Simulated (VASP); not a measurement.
GaN: single point with r2SCAN

Crystal: GaN.

```xyz
2
Lattice="0.0000 2.0499 2.0499 2.0499 0.0000 2.0499 2.0499 2.0499 0.0000" Properties=species:S:1:pos:R:3 pbc="T T T"
Ga    2.0499    2.0499    2.0499
N     0.0000    0.0000    0.0000
```

This cell differs from its parent crystal: strain -2.8%.

```
Program                : VASP 6.6.1
Task                   : single point
Functional             : r2SCAN
Potentials or basis    : VASP PAW PBE potentials, release 64 (Ga_d, N_h)
Cutoff                 : 1460 eV
k mesh                 : 10 × 10 × 10
Occupations            : gaussian, width 0.01 eV
Spin                   : no spin polarisation
Dipole correction      : no
Further INCAR settings : ALGO = Normal; EDIFF = 1e-06; NBANDS = 16
```

| Property | Result |
| --- | --- |
| Pressure | 26.5 GPa |
| Band gap on the k mesh | 1.77 eV (least direct gap 4.58 eV) |

Levels at points of the mesh, in eV from the valence-band top:
```
           k point  band 5  band 6  band 7  band 8  band 9  band 10  band 11  band 12  band 13  band 14
(0.00, 0.00, 0.00)  -14.23  -14.23   -0.62   -0.62   -0.62     3.97    16.04    16.04    16.04    17.60
(0.50, 0.00, 0.00)  -14.04  -14.04   -8.81   -0.15   -0.15     5.82    10.42    10.42    11.68    18.49
(0.50, 0.50, 0.00)  -13.96  -11.27   -7.95   -3.46   -3.46     1.77     8.65    14.08    16.98    16.98
```

Wall time 3 min on 1 thread of AMD EPYC 7R13 Processor (Zen 3), on a shared host, peak memory 0.23 GiB.

Caveat: the cell differs from its parent crystal (strain -2.8%); the cell stands under pressure; the PAW data sets were made with another functional, which shifts forces and pressure a little. A k mesh can miss the band edges.
